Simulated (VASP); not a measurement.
Input of a VASP 6.6.1 run:

The input INCAR:

```
ALGO = Normal
DIPOL = 0.5 0.5 0.398
EDIFF = 1E-6
ENCUT = 520
GGA = PE
GGA_COMPAT = False
IDIPOL = 3
ISIF = 2
ISMEAR = 0
IVDW = 13
LASPH = True
LCHARG = False
LDIPOL = True
LREAL = False
LWAVE = False
NBANDS = 11
NELM = 120
NELMDL = -8
PREC = Accurate
SIGMA = 0.04
```

KPOINTS

```
k-points
0
Gamma
  12 12 1
```

File POSCAR:

```
SiC
1.0
    3.1606253733      0.0000000000      0.0000000000
   -1.5803126867      2.7371818651      0.0000000000
    0.0000000000      0.0000000000     18.2000000000
Si C
1 1
Direct
    0.3333333333      0.6666666667      0.3978250084
    0.6666666667      0.3333333333      0.3974727860
```

Potentials or basis: VASP PAW PBE potentials, release 64 (Si, C).

Command:

```sh
$ cat potpaw_PBE.64/Si/POTCAR potpaw_PBE.64/C/POTCAR > POTCAR
$ mpirun -np 1 vasp_std > vasp.out
```

Q: Predict the band gap on the k mesh.

A: 2.36 eV.

Q: Estimate the largest force.

A: 0.038 eV/Å.

Forces in eV/Å, atoms in the order of the input:
```
Si   0.000  0.000 -0.038
C    0.000  0.000  0.038
```

Run time: the PBE+D4 single point behind this (2 atoms in its input) took 81 s of wall time on one MPI rank of AMD EPYC 7R43 (Zen 3). The host was shared with other jobs, which can slow a run.
